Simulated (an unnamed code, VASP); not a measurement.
## One calculation of InAs, two programs

```
CELL_PARAMETERS angstrom
0.00000 2.87730 2.87730
2.87730 0.00000 2.87730
2.87730 2.87730 0.00000
ATOMIC_POSITIONS crystal
In 0.50000 0.50000 0.50000
As 0.00000 0.00000 0.00000
```

Alike in both runs: task relaxation of cell and atoms; functional LDA; k mesh 12 × 12 × 12; occupations gaussian, width 0.1 eV; no spin polarisation.

|  | VASP | unnamed code |
| --- | --- | --- |
| version | VASP 6.6.1 | unnamed code |
| potentials or method | VASP PAW LDA potentials, release 64 (In_d, As), cutoff 500 eV | scalar-relativistic, plane waves, PAW |
| valence electrons in the cell | 18 | 28 |

```csv
,VASP,unnamed code,unnamed code less VASP
"gap on the k mesh at the Fermi level, each at its own relaxed structure (eV)",none,none,-
relaxed volume (Å³/atom),22.03,21.98,-0.048
relaxed cell length with the largest relative difference (Å),3.964,3.961,-0.0029
```

LDA's correlation is that of Perdew and Zunger in VASP and of Perdew and Wang (1992) in the unnamed code. A gap of «none» marks a metal or a gap that the smearing closes. VASP's potentials hold 18 valence electrons a cell and the unnamed code's 28, so a difference there can come from the potentials and not from the codes.

Time and hardware:

|  | VASP | unnamed code |
| --- | --- | --- |
| wall time | not given | 33 s |
| run on | 1 core | 1 thread |
| processor | Intel Xeon 6975P-C | Arm Neoverse N1 |
| launch command | `mpirun -np 1 vasp_std > vasp.out` | `dft run input.yaml --threads 1 --pin off --max-ram 2048MiB --backend cpu --events-out ev --progress --plain --runs-dir out` |

Each time is that of a single run on a host shared with other jobs, which can slow it. The unnamed code's time covers its whole relaxation, of 5 steps. The unnamed code was a development build.
